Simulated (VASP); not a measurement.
# Ge (Fd-3m) in VASP: single point with PBEsol

Aim: the single point of Ge with PBEsol.

All numbers are computed with VASP 6.6.1; they aren't measurements. Logs are shortened: lines on timing, memory, paths and dates and some standing lists are left out, and cuts for length are marked.

## Step 1: The cell of the first run

It takes space group Fd-3m (No. 227, cubic). The conventional cell has a = 5.676 Å, b = 5.676 Å, c = 5.676 Å, α = 90.00°, β = 90.00°, γ = 90.00°. Ge (site symmetry -43m) has 4 Ge at 2.46 Å within 3.2 Å.

## Step 2: Single point, PBEsol

Input file POSCAR:

```
Ge
1.0
    0.0000000000      2.8378883003      2.8378883003
    2.8378883003      0.0000000000      2.8378883003
    2.8378883003      2.8378883003      0.0000000000
Ge
2
Direct
    0.0000000000      0.0000000000      0.0000000000
    0.2500000000      0.2500000000      0.2500000000
```

Input file INCAR.step1:

```
SYSTEM = Ge
PREC     = Accurate       ! precision mode
ENCUT    = 410            ! plane-wave cutoff, eV
EDIFF    = 1E-6           ! SCF threshold, eV
ISMEAR   = 0              ! smearing method
SIGMA    = 0.1            ! smearing width, eV
LREAL    = .False.        ! projectors in reciprocal space
LASPH    = .True.         ! aspherical terms in the spheres
NELM     = 120            ! most SCF steps
ALGO     = Normal         ! electronic algorithm
ISIF     = 2              ! what is computed and relaxed
LWAVE    = .False.        ! write WAVECAR
LCHARG   = .True.         ! write CHGCAR
GGA      = PS             ! functional
NBANDS   = 21             ! bands
GGA_COMPAT= .False.      
NEDOS    = 2001           ! points of the DOS
LORBIT   = 11             ! projections on sites
```

Input file KPOINTS.step1:

```
Automatic mesh
0
Gamma
  12 12 12
  0 0 0
```

Input file INCAR.step2:

```
SYSTEM = Ge
PREC     = Accurate       ! precision mode
ENCUT    = 410            ! plane-wave cutoff, eV
EDIFF    = 1E-6           ! SCF threshold, eV
ISMEAR   = -5             ! smearing method
SIGMA    = 0.1            ! smearing width, eV
LREAL    = .False.        ! projectors in reciprocal space
LASPH    = .True.         ! aspherical terms in the spheres
NELM     = 120            ! most SCF steps
ALGO     = Normal         ! electronic algorithm
ISIF     = 2              ! what is computed and relaxed
LWAVE    = .False.        ! write WAVECAR
LCHARG   = .False.        ! write CHGCAR
GGA      = PS             ! functional
LORBIT   = 11             ! projections on sites
NBANDS   = 21             ! bands
NEDOS    = 2001           ! points of the DOS
ICHARG   = 11             ! starting density
GGA_COMPAT= .False.
```

Input file KPOINTS.step2:

```
Automatic mesh
0
Gamma
  18 18 18
  0 0 0
```

Potentials or basis: VASP PAW PBE potentials, release 64 (Ge_d).

Run with:

```bash
cat potpaw_PBE.64/Ge_d/POTCAR > POTCAR
cp INCAR.step1 INCAR
cp KPOINTS.step1 KPOINTS
mpirun -np 1 vasp_std > vasp.out
cp INCAR.step2 INCAR
cp KPOINTS.step2 KPOINTS
mpirun -np 1 vasp_std > vasp.out
```

OUTCAR:

```text
SYSTEM = Ge
   PREC = Accurate
   ENCUT = 410
   EDIFF = 1E-6
   ISMEAR = -5
   LREAL = .False.
   LASPH = .True.
   NELM = 120
   ISIF = 2
   GGA = PS
   LORBIT = 11
   ICHARG = 11

 ion  position               nearest neighbor table
   1  0.000  0.000  0.000-   2 2.46   2 2.46   2 2.46   2 2.46
   2  0.250  0.250  0.250-   1 2.46   1 2.46   1 2.46   1 2.46

  LATTYP: Found a face centered cubic cell.
 ALAT       =     5.6757766006

  Lattice vectors:

 A1 = (   0.0000000000,   2.8378883003,   2.8378883003)
 A2 = (   2.8378883003,   0.0000000000,   2.8378883003)
 A3 = (   2.8378883003,   2.8378883003,   0.0000000000)

Analysis of symmetry for initial positions (statically):
=====================================================================
 Subroutine PRICEL returns:
 Original cell was already a primitive cell.

 Routine SETGRP: Setting up the symmetry group for a
 face centered cubic supercell.

 Subroutine GETGRP returns: Found 48 space group operations
 (whereof 24 operations were pure point group operations)
 out of a pool of 48 trial point group operations.

The static configuration has the point symmetry T_d .
 The point group associated with its full space group is O_h .

Analysis of symmetry for dynamics (positions and initial velocities):
=====================================================================
 Subroutine PRICEL returns:
 Original cell was already a primitive cell.

 Routine SETGRP: Setting up the symmetry group for a
 face centered cubic supercell.

 Subroutine GETGRP returns: Found 48 space group operations
 (whereof 24 operations were pure point group operations)
 out of a pool of 48 trial point group operations.

The dynamic configuration has the point symmetry T_d .
 The point group associated with its full space group is O_h .

 Subroutine INISYM returns: Found 48 space group operations
 (whereof 24 operations are pure point group operations),
 and found     1 'primitive' translations

----------------------------------------------------------------------------------------

                                     Primitive cell

  volume of cell :      45.7105

  direct lattice vectors                    reciprocal lattice vectors
     0.000000000  2.837888300  2.837888300    -0.176187343  0.176187343  0.176187343
     2.837888300  0.000000000  2.837888300     0.176187343 -0.176187343  0.176187343
     2.837888300  2.837888300  0.000000000     0.176187343  0.176187343 -0.176187343

  length of vectors
     4.013380123  4.013380123  4.013380123     0.305165430  0.305165430  0.305165430

  position of ions in fractional coordinates (direct lattice)
     0.000000000  0.000000000  0.000000000
     0.250000000  0.250000000  0.250000000

  ion indices of the primitive-cell ions
   primitive index   ion index
                 1           1
                 2           2

----------------------------------------------------------------------------------------

 KPOINTS: Automatic mesh

Automatic generation of k-mesh.
 Grid dimensions read from file:
 generate k-points for:   18   18   18

 Generating k-lattice:

  Cartesian coordinates                     Fractional coordinates (reciprocal lattice)
    -0.009788186  0.009788186  0.009788186     0.055555556  0.000000000  0.000000000
     0.009788186 -0.009788186  0.009788186     0.000000000  0.055555556  0.000000000
     0.009788186  0.009788186 -0.009788186     0.000000000  0.000000000  0.055555556

  Length of vectors
     0.016953635  0.016953635  0.016953635

  Shift w.r.t. Gamma in fractional coordinates (k-lattice)
     0.000000000  0.000000000  0.000000000

 TETIRR: Found    806 inequivalent tetrahedra from    34992

 Subroutine IBZKPT returns following result:
 ===========================================

 Found    195 irreducible k-points:

 Following reciprocal coordinates:
            Coordinates               Weight
  0.000000  0.000000  0.000000      1.000000
  0.055556  0.000000  0.000000      8.000000
  0.111111  0.000000  0.000000      8.000000
  0.166667  0.000000  0.000000      8.000000
  0.222222  0.000000  0.000000      8.000000
  0.277778  0.000000  0.000000      8.000000
[... 16 lines left out ...]
 -0.277778  0.055556  0.000000     24.000000
 -0.222222  0.055556  0.000000     24.000000
 [... further k-points ...]
   k-points           NKPTS =    195   k-points in BZ     NKDIM =    195   number of bands    NBANDS=     21
   number of dos      NEDOS =   2001   number of ions     NIONS =      2
   total plane-waves  NPLWV =  21952
   dimension x,y,z NGX =    28 NGY =   28 NGZ =   28
   dimension x,y,z NGXF=    56 NGYF=   56 NGZF=   56
   ions per type =               2
   NGX,Y,Z   is equivalent  to a cutoff of  11.60, 11.60, 11.60 a.u.
   NGXF,Y,Z  is equivalent  to a cutoff of  23.20, 23.20, 23.20 a.u.
 SYSTEM =  Ge
   PREC   = accura    normal or accurate (medium, high low for compatibility)
   ISTART =      0    job   : 0-new  1-cont  2-samecut
   ICHARG =     11    charge: 1-file 2-atom 10-const
   ISPIN  =      1    spin polarized calculation?
   LNONCOLLINEAR =      F non collinear calculations
   LSORBIT =      F    spin-orbit coupling
   LASPH  =      T    aspherical Exc in radial PAW
   ENCUT  =  410.0 eV  30.13 Ry    5.49 a.u.   6.63  6.63  6.63*2*pi/ulx,y,z
   NELM   =    120;   NELMIN=  2; NELMDL=  0     # of ELM steps
   EDIFF  = 0.1E-05   stopping-criterion for ELM
   LREAL  =      F    real-space projection
   EDIFFG = 0.1E-04   stopping-criterion for IOM
   NSW    =      0    number of steps for IOM
   IBRION =     -1    ionic relax: 0-MD 1-quasi-New 2-CG
   NFREE  =      0    steps in history (QN), initial steepest desc. (CG)
   ISIF   =      2    stress and relaxation
   ISYM   =      2    0-nonsym 1-usesym 2-fastsym
   POTIM  = 0.5000    time-step for ionic-motion
   TEBEG  =    0.0;   TEEND  =   0.0 temperature during run
   PSTRESS=    0.0 pullay stress
   NELECT =      28.0000    total number of electrons
   NUPDOWN=      -1.0000    fix difference up-down
   EMIN   =  10.00;   EMAX   =-10.00  energy-range for DOS
   EFERMI =   0.00;   METHOD = LEGACY
   ISMEAR =    -5;   SIGMA  =   0.10  broadening in eV -4-tet -1-fermi 0-gaus
   EFERMI_NEDOS =   21; number of points for ismear=-14 and -15
   IALGO  =     38    algorithm
   IMIX   =      4    mixing-type and parameters
     AMIX     =   0.40;   BMIX     =  1.00
     AMIX_MAG =   1.60;   BMIX_MAG =  1.00
  volume/ion in A,a.u.               =      22.86       154.23
  Fermi-wavevector in a.u.,A,eV,Ry     =   1.390344  2.627369 26.300823  1.933056
  Thomas-Fermi vector in A             =   2.514288
   LORBIT       =     11    0 simple, 1 ext, 2 COOP (PROOUT), +10 PAW based schemes
   GGA     = PS    functional components
   LHFCALC =     F    Hartree Fock is set to
   AEXX    =    0.0000 exact exchange contribution
   IVDW    =     0    specifies the selected vdW correction
   LEPSILON=     F    determine dielectric tensor
   LRPA    =     F    only Hartree local field effects (RPA)
 non-spin polarized calculation
 Fermi weights with tetrahedron method with Bloechl corrections
  energy-cutoff  :      410.00
  volume of cell :       45.71
 maximum number of plane-waves:       889

 number of electron      27.9999975 magnetization

 Free energy of the ion-electron system (eV)
  ---------------------------------------------------
  ext. energy  EPLUGINS =         0.00000000
  ---------------------------------------------------
  free energy    TOTEN  =        -9.87962303 eV

  energy without entropy =       -9.87962303  energy(sigma->0) =       -9.87962303

 E-fermi :   4.7641     XC(G=0): -10.0838

 val. band max:        4.7620459641   @ k =   0.0000   0.0000   0.0000
 cond. band min:       4.7620474954   @ k =   0.0000   0.0000   0.0000
 fundamental gap:      0.0000015313
 Fermi energy:         4.7640918287

 k-point     1 :       0.0000    0.0000    0.0000
  band No.  band energies     occupation
      1     -19.9774      2.00000
      2     -19.9774      2.00000
      3     -19.9774      2.00000
      4     -19.9414      2.00000
      5     -19.9414      2.00000
      6     -19.7353      2.00000
[... 13 lines left out ...]
     20      14.2238      0.00000
     21      14.2238      0.00000

 k-point     2 :       0.0556    0.0000    0.0000
  band No.  band energies     occupation
      1     -19.9796      2.00000
      2     -19.9796      2.00000
      3     -19.9771      2.00000
      4     -19.9387      2.00000
      5     -19.9387      2.00000
      6     -19.7387      2.00000
[... 13 lines left out ...]
     20      13.8833      0.00000
     21      13.8833      0.00000

 k-point     3 :       0.1111    0.0000    0.0000
  band No.  band energies     occupation
      1     -19.9842      2.00000
      2     -19.9842      2.00000
      3     -19.9757      2.00000
      4     -19.9322      2.00000
      5     -19.9322      2.00000
      6     -19.7450      2.00000
[... 13 lines left out ...]
     20      13.3955      0.00000
     21      13.3955      0.00000
[... 457 lines left out ...]
 k-point    23 :      -0.2778    0.0556    0.0000
  band No.  band energies     occupation
      1     -20.0005      2.00000
      2     -19.9975      2.00000
      3     -19.9645      2.00000
      4     -19.9109      2.00000
      5     -19.9028      2.00000
      6     -19.7710      2.00000
[... 13 lines left out ...]
     20      12.8129      0.00000
     21      14.0867      0.00000

 k-point    24 :      -0.2222    0.0556    0.0000
  band No.  band energies     occupation
      1     -19.9978      2.00000
      2     -19.9937      2.00000
      3     -19.9684      2.00000
      4     -19.9168      2.00000
      5     -19.9089      2.00000
      6     -19.7669      2.00000
[... 13 lines left out ...]
     20      12.7276      0.00000
     21      13.6681      0.00000

 [... further k-points ...]

------------------------ aborting loop because EDIFF is reached ----------------------------------------

  FORCE on cell =-STRESS in cart. coord.  units (eV):
  Direction    XX          YY          ZZ          XY          YZ          ZX
  --------------------------------------------------------------------------------------
  -------------------------------------------------------------------------------------
  Total       -0.1030661     -0.1030661     -0.1030661      0.0000000      0.0000000     -0.0000000
  in kB       -3.6125214     -3.6125214     -3.6125214      0.0000000      0.0000000     -0.0000000
  external PRESSURE =      -3.6125214 kB  Pullay stress =       0.0000000 kB

 VOLUME and BASIS-vectors are now :
 -----------------------------------------------------------------------------
  energy-cutoff  :      410.00
  volume of cell :       45.71
      direct lattice vectors                 reciprocal lattice vectors
     0.000000000  2.837888300  2.837888300    -0.176187343  0.176187343  0.176187343
     2.837888300  0.000000000  2.837888300     0.176187343 -0.176187343  0.176187343
     2.837888300  2.837888300  0.000000000     0.176187343  0.176187343 -0.176187343

 POSITION                                       TOTAL-FORCE (eV/Angst)
 -----------------------------------------------------------------------------------
      0.00000      0.00000      0.00000        -0.000000     -0.000000     -0.000000
      1.41894      1.41894      1.41894         0.000000      0.000000      0.000000
 -----------------------------------------------------------------------------------
    total drift:                                0.000000      0.000000      0.000000

  FREE ENERGIE OF THE ION-ELECTRON SYSTEM (eV)
  ---------------------------------------------------
  free  energy   TOTEN  =        -9.8796230293 eV

  energy  without entropy=       -9.8796230293  energy(sigma->0) =       -9.87962303

 total charge

# of ion       s       p       d       tot
------------------------------------------
    1        1.130   1.249  10.023  12.401
    2        1.130   1.249  10.023  12.401
--------------------------------------------------
tot          2.260   2.497  20.045  24.803
```

It took 1.7 min on 1 thread of Intel Xeon (Emerald Rapids), shared host; peak memory 0.22 GiB.

What came out:

```yaml
Valence_electrons_inside_the_program's_atomic_spheres: Ge 12.40
```

Caveat: the PAW data sets were made with another functional, which shifts forces and pressure a little.
